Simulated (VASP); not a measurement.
Set up this calculation in VASP 6.6.1, as the native input.

| Property | Result |
| --- | --- |
| Task | single point |
| Functional | PBE |
| Potentials or basis | VASP PAW PBE potentials, release 64 (Cu, H) |
| Cutoff | 520 eV |
| k mesh | 5 × 5 × 1 |
| Occupations | gaussian, width 0.1 eV |
| Spin | no spin polarisation |
| Dipole correction | yes |
| Further INCAR settings | ALGO = Normal; EDIFF = 1e-07; NBANDS = 80 |

The structure of Cu6H lies in POSCAR:

```
Cu6H
1.0
    5.1332392722      0.0000000000      0.0000000000
    0.0000000000      5.1332392722      0.0000000000
    0.0000000000      0.0000000000     21.5289058579
Cu H
12 2
Direct
    0.2500000000      0.2500000000      0.1857967157
    0.2500000000      0.7500000000      0.1857967157
    0.7500000000      0.2500000000      0.1857967157
    0.7500000000      0.7500000000      0.1857967157
    0.0000000000      0.0000000000      0.2677566944
    0.0000000000      0.5000000000      0.2677566944
    0.5000000000      0.0000000000      0.2677566944
    0.5000000000      0.5000000000      0.2677566944
    0.2500000000      0.2500000000      0.3497114952
    0.2500000000      0.7500000000      0.3497114952
    0.7500000000      0.2500000000      0.3497114952
    0.7500000000      0.7500000000      0.3497114952
    0.1866871516      1.0000000000      0.4152048375
    0.3133128484      1.0000000000      0.4152048375
```

The input as run:

INCAR

```
SYSTEM = Cu6H
PREC = Accurate ; ENCUT = 520
EDIFF = 1E-7 ; ISMEAR = 0
SIGMA = 0.1 ; LREAL = .FALSE.
LASPH = .TRUE. ; NELM = 60
ALGO = Normal ; ISIF = 2
LWAVE = .FALSE. ; LCHARG = .FALSE.
LDIPOL = .TRUE. ; IDIPOL = 3
DIPOL = 0.5 0.5 0.289 ; GGA = PE
NBANDS = 80
```

KPOINTS

```
Automatic mesh
0
G
  5 5 1
  0 0 0
```

Potentials or basis: VASP PAW PBE potentials, release 64 (Cu, H).

Run with:

```sh
$ cat potpaw_PBE.64/Cu/POTCAR potpaw_PBE.64/H/POTCAR > POTCAR
$ mpirun -np 1 vasp_std > vasp.out
```

Results of the run:

The largest force is 6.511 eV/Å and the band gap on the k mesh is zero (bands 67 and 68 overlap by 0.90 eV).

Run time: 14 min on 1 thread of Intel(R) Xeon(R) 6975P-C (Granite Rapids), on a shared host, peak memory 0.67 GiB.
